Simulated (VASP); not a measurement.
# Ba (Cmmm) in VASP: single point with PBEsol

Aim: the single point of Ba with PBEsol.

Everything below comes from runs of VASP 6.6.1. Logs are shortened: lines on timing, memory, paths and dates and some standing lists are left out, and cuts for length are marked.

## (1) The cell of the first run

The typed cell holds 1 atom: a = 4.137 Å, b = 4.137 Å, c = 3.817 Å, α = 90.00°, β = 90.00°, γ = 120.08°.

This isn't the form of Ba at room conditions, which is bcc.

## (2) Single point, PBEsol

POSCAR reads:

```
Ba
1.0
    2.0660374855     -3.5845952703      0.0000000000
    2.0660374855      3.5845952703      0.0000000000
    0.0000000000      0.0000000000      3.8169830847
Ba
1
Direct
    0.0000000000      0.0000000000      0.0000000000
```

INCAR.step1 reads:

```
SYSTEM = Ba
ALGO     = Fast           ! electronic algorithm
EDIFF    = 1E-6           ! SCF threshold, eV
ENCUT    = 520            ! plane-wave cutoff, eV
GGA      = PS             ! functional
ISIF     = 2              ! what is computed and relaxed
ISMEAR   = 0              ! smearing method
LASPH    = .True.         ! aspherical terms in the spheres
LCHARG   = .True.         ! write CHGCAR
LREAL    = .False.        ! projectors in reciprocal space
LWAVE    = .False.        ! write WAVECAR
NBANDS   = 11             ! bands
NELM     = 80             ! most SCF steps
PREC     = Accurate       ! precision mode
SIGMA    = 0.1            ! smearing width, eV
```

KPOINTS.step1 reads:

```
k-points
0
Gamma
  12 12 12
  0 0 0
```

INCAR.step2 reads:

```
SYSTEM = Ba
ALGO     = Fast           ! electronic algorithm
EDIFF    = 1E-6           ! SCF threshold, eV
ENCUT    = 520            ! plane-wave cutoff, eV
GGA      = PS             ! functional
ICHARG   = 11             ! starting density
ISIF     = 2              ! what is computed and relaxed
ISMEAR   = -5             ! smearing method
LASPH    = .True.         ! aspherical terms in the spheres
LCHARG   = .False.        ! write CHGCAR
LORBIT   = 11             ! projections on sites
LREAL    = .False.        ! projectors in reciprocal space
LWAVE    = .False.        ! write WAVECAR
NBANDS   = 11             ! bands
NEDOS    = 2001           ! points of the DOS
NELM     = 80             ! most SCF steps
PREC     = Accurate       ! precision mode
SIGMA    = 0.1            ! smearing width, eV
```

KPOINTS.step2 reads:

```
k-points
0
Gamma
  18 18 18
  0 0 0
```

Potentials or basis: VASP PAW PBE potentials, release 64 (Ba_sv).

The run is started by

```
$ cat potpaw_PBE.64/Ba_sv/POTCAR > POTCAR
$ cp INCAR.step1 INCAR
$ cp KPOINTS.step1 KPOINTS
$ mpirun -np 1 vasp_std > vasp.out
$ cp INCAR.step2 INCAR
$ cp KPOINTS.step2 KPOINTS
$ mpirun -np 1 vasp_std > vasp.out
```

OUTCAR:

```text
SYSTEM = Ba
   EDIFF = 1E-6
   ENCUT = 520
   GGA = PS
   ICHARG = 11
   ISIF = 2
   ISMEAR = -5
   LASPH = .True.
   LORBIT = 11
   LREAL = .False.
   NELM = 80
   PREC = Accurate

 ion  position               nearest neighbor table
   1  0.000  0.000  0.000-

  LATTYP: Found a base centered orthorhombic cell.
 ALAT       =     4.1320749710
 B/A-ratio  =     1.7350097931
 C/A-ratio  =     0.9237448767

  Lattice vectors:

 A1 = (   2.0660374855,  -3.5845952703,   0.0000000000)
 A2 = (   2.0660374855,   3.5845952703,   0.0000000000)
 A3 = (   0.0000000000,   0.0000000000,   3.8169830847)

Analysis of symmetry for initial positions (statically):
=====================================================================
 Subroutine PRICEL returns:
 Original cell was already a primitive cell.

 Routine SETGRP: Setting up the symmetry group for a
 base centered orthorhombic supercell.

 Subroutine GETGRP returns: Found  8 space group operations
 (whereof  8 operations were pure point group operations)
 out of a pool of  8 trial point group operations.

The static configuration has the point symmetry D_2h.

Analysis of symmetry for dynamics (positions and initial velocities):
=====================================================================
 Subroutine PRICEL returns:
 Original cell was already a primitive cell.

 Routine SETGRP: Setting up the symmetry group for a
 base centered orthorhombic supercell.

 Subroutine GETGRP returns: Found  8 space group operations
 (whereof  8 operations were pure point group operations)
 out of a pool of  8 trial point group operations.

The dynamic configuration has the point symmetry D_2h.

 Subroutine INISYM returns: Found  8 space group operations
 (whereof  8 operations are pure point group operations),
 and found     1 'primitive' translations

----------------------------------------------------------------------------------------

                                     Primitive cell

  volume of cell :      56.5365

  direct lattice vectors                    reciprocal lattice vectors
     2.066037485 -3.584595270  0.000000000     0.242009162 -0.139485761  0.000000000
     2.066037485  3.584595270  0.000000000     0.242009162  0.139485761  0.000000000
     0.000000000  0.000000000  3.816983085     0.000000000  0.000000000  0.261987014

  length of vectors
[... 83 lines left out ...]
   LREAL  =      F    real-space projection
   EDIFFG = 0.1E-04   stopping-criterion for IOM
   NSW    =      0    number of steps for IOM
   IBRION =     -1    ionic relax: 0-MD 1-quasi-New 2-CG
   NFREE  =      0    steps in history (QN), initial steepest desc. (CG)
   ISIF   =      2    stress and relaxation
   ISYM   =      2    0-nonsym 1-usesym 2-fastsym
   POTIM  = 0.5000    time-step for ionic-motion
   TEBEG  =    0.0;   TEEND  =   0.0 temperature during run
   PSTRESS=    0.0 pullay stress
   NELECT =      10.0000    total number of electrons
   NUPDOWN=      -1.0000    fix difference up-down
   EMIN   =  10.00;   EMAX   =-10.00  energy-range for DOS
   EFERMI =   0.00;   METHOD = LEGACY
   ISMEAR =    -5;   SIGMA  =   0.10  broadening in eV -4-tet -1-fermi 0-gaus
   EFERMI_NEDOS =   21; number of points for ismear=-14 and -15
   IALGO  =     68    algorithm
   IMIX   =      4    mixing-type and parameters
     AMIX     =   0.40;   BMIX     =  1.00
     AMIX_MAG =   1.60;   BMIX_MAG =  1.00
  volume/ion in A,a.u.               =      56.54       381.53
  Fermi-wavevector in a.u.,A,eV,Ry     =   0.918964  1.736591 11.490058  0.844495
  Thomas-Fermi vector in A             =   2.044105
   LORBIT       =     11    0 simple, 1 ext, 2 COOP (PROOUT), +10 PAW based schemes
   GGA     = PS    functional components
   LHFCALC =     F    Hartree Fock is set to
   AEXX    =    0.0000 exact exchange contribution
   IVDW    =     0    specifies the selected vdW correction
   LEPSILON=     F    determine dielectric tensor
   LRPA    =     F    only Hartree local field effects (RPA)
 non-spin polarized calculation
 RMM-DIIS sequential band-by-band and
 Fermi weights with tetrahedron method with Bloechl corrections
  energy-cutoff  :      520.00
  volume of cell :       56.54
 maximum number of plane-waves:      1546

 number of electron      10.0000001 magnetization

 Free energy of the ion-electron system (eV)
  ---------------------------------------------------
  ext. energy  EPLUGINS =         0.00000000
  ---------------------------------------------------
  free energy    TOTEN  =        -1.97521268 eV

  energy without entropy =       -1.97521268  energy(sigma->0) =       -1.97521268

 E-fermi :   1.9673     XC(G=0):  -7.8589

 val. band max:        2.0113218330   @ k =   0.3333   0.3333   0.3333
 cond. band min:       1.8680288803   @ k =   0.3333   0.3333   0.3889
 fundamental gap:     -0.1432929527
 Fermi energy:         1.9673324809

 k-point     1 :       0.0000    0.0000    0.0000
  band No.  band energies     occupation
      1     -27.0167      2.00000
      2     -11.8315      2.00000
      3     -11.8301      2.00000
      4     -11.7484      2.00000
      5      -0.8394      2.00000
      6       1.9338      1.77985
      7       3.7098      0.00000
      8       3.7311      0.00000
      9       7.3026      0.00000
     10       7.3069      0.00000
     11       8.2753      0.00000
[... 309 lines left out ...]
 k-point    24 :      -0.2222    0.0556    0.0000
  band No.  band energies     occupation
      1     -26.9922      2.00000
      2     -12.0919      2.00000
      3     -11.8945      2.00000
      4     -11.7207      2.00000
      5      -0.1204      2.00000
      6       2.2373      0.00000
      7       2.8997      0.00000
      8       4.5103      0.00000
      9       6.1517      0.00000
     10       7.0857      0.00000
     11       9.8725      0.00000

 [... further k-points ...]
[... 5 lines left out ...]
  --------------------------------------------------------------------------------------
  -------------------------------------------------------------------------------------
  Total        0.0401536      0.0307438      0.0698042      0.0000000      0.0000000      0.0000000
  in kB        1.1379059      0.8712439      1.9781686      0.0000000      0.0000000      0.0000000
  external PRESSURE =       1.3291061 kB  Pullay stress =       0.0000000 kB

 VOLUME and BASIS-vectors are now :
 -----------------------------------------------------------------------------
  energy-cutoff  :      520.00
  volume of cell :       56.54
      direct lattice vectors                 reciprocal lattice vectors
     2.066037485 -3.584595270  0.000000000     0.242009162 -0.139485761  0.000000000
     2.066037485  3.584595270  0.000000000     0.242009162  0.139485761  0.000000000
     0.000000000  0.000000000  3.816983085     0.000000000  0.000000000  0.261987014

 POSITION                                       TOTAL-FORCE (eV/Angst)
 -----------------------------------------------------------------------------------
      0.00000      0.00000      0.00000         0.000000      0.000000      0.000000
 -----------------------------------------------------------------------------------
    total drift:                                0.000000     -0.000000     -0.000000

  FREE ENERGIE OF THE ION-ELECTRON SYSTEM (eV)
  ---------------------------------------------------
  free  energy   TOTEN  =        -1.9752126822 eV

  energy  without entropy=       -1.9752126822  energy(sigma->0) =       -1.97521268

 total charge

# of ion       s       p       d       tot
------------------------------------------
    1        2.064   5.528   0.337   7.929
```

OUTCAR.step1:

```text
SYSTEM = Ba
   EDIFF = 1E-6
   ENCUT = 520
   GGA = PS
   ISIF = 2
   ISMEAR = 0
   LASPH = .True.
[... 555 lines left out ...]
 POSITION                                       TOTAL-FORCE (eV/Angst)
 -----------------------------------------------------------------------------------
      0.00000      0.00000      0.00000         0.000000      0.000000      0.000000
 -----------------------------------------------------------------------------------
    total drift:                               -0.000000      0.000000     -0.000000

  FREE ENERGIE OF THE ION-ELECTRON SYSTEM (eV)
  ---------------------------------------------------
  free  energy   TOTEN  =        -1.9771033632 eV

  energy  without entropy=       -1.9719210757  energy(sigma->0) =       -1.97451222
```

OSZICAR.step1:

```text
N       E                     dE             d eps       ncg     rms          rms(c)
DAV:   1     0.534206249752E+02    0.53421E+02   -0.43019E+03  6622   0.756E+02
DAV:   2     0.525068537968E+00   -0.52896E+02   -0.51425E+02  7940   0.138E+02
DAV:   3    -0.191625559027E+01   -0.24413E+01   -0.24232E+01  8467   0.304E+01
DAV:   4    -0.198241017827E+01   -0.66155E-01   -0.66063E-01  8374   0.468E+00
DAV:   5    -0.198455371047E+01   -0.21435E-02   -0.21433E-02  8955   0.670E-01    0.199E+00
RMM:   6    -0.197925039160E+01    0.53033E-02   -0.57874E-03  7479   0.668E-01    0.118E+00
RMM:   7    -0.197672603604E+01    0.25244E-02   -0.15676E-02  8447   0.104E+00    0.583E-02
RMM:   8    -0.197705593596E+01   -0.32990E-03   -0.20711E-03  9563   0.281E-01    0.277E-02
RMM:   9    -0.197709824845E+01   -0.42312E-04   -0.32440E-04 10029   0.915E-02    0.180E-02
RMM:  10    -0.197710206574E+01   -0.38173E-05   -0.43952E-05 10092   0.413E-02    0.101E-02
RMM:  11    -0.197710330077E+01   -0.12350E-05   -0.15741E-05  9849   0.171E-02    0.449E-03
RMM:  12    -0.197710336324E+01   -0.62470E-07   -0.22876E-06  6947   0.838E-03
   1 F= -.19771034E+01 E0= -.19745122E+01  d E =-.518229E-02
```

Wall time 9 min (1 thread of Intel Xeon 8259CL, shared host); peak memory 0.63 GiB.

Results:

| Property | Result |
| --- | --- |
| Valence electrons inside the program's atomic spheres | Ba 7.93 |

Levels at points of the mesh, in eV from the Fermi level:
| k point | band 3 | band 4 | band 5 | band 6 | band 7 | band 8 |
| --- | --- | --- | --- | --- | --- | --- |
| (0.00, 0.00, 0.00) | -13.80 | -13.72 | -2.81 | -0.03 | 1.74 | 1.76 |
| (0.50, 0.00, 0.00) | -13.97 | -13.63 | -1.07 | 0.39 | 1.29 | 3.00 |
| (0.50, 0.50, 0.00) | -13.96 | -13.64 | -1.07 | 0.39 | 1.28 | 3.00 |
| (0.00, 0.00, 0.50) | -13.71 | -13.71 | -0.86 | 0.86 | 2.37 | 2.39 |
| (0.50, 0.00, 0.50) | -14.37 | -13.86 | -1.05 | 0.10 | 1.95 | 3.65 |
| (0.50, 0.50, 0.50) | -14.37 | -13.86 | -1.05 | 0.10 | 1.97 | 3.65 |

Caveat: the PAW data sets were made with another functional, which shifts forces and pressure a little; spin-orbit coupling is left out, which moves the levels of the heavy elements.
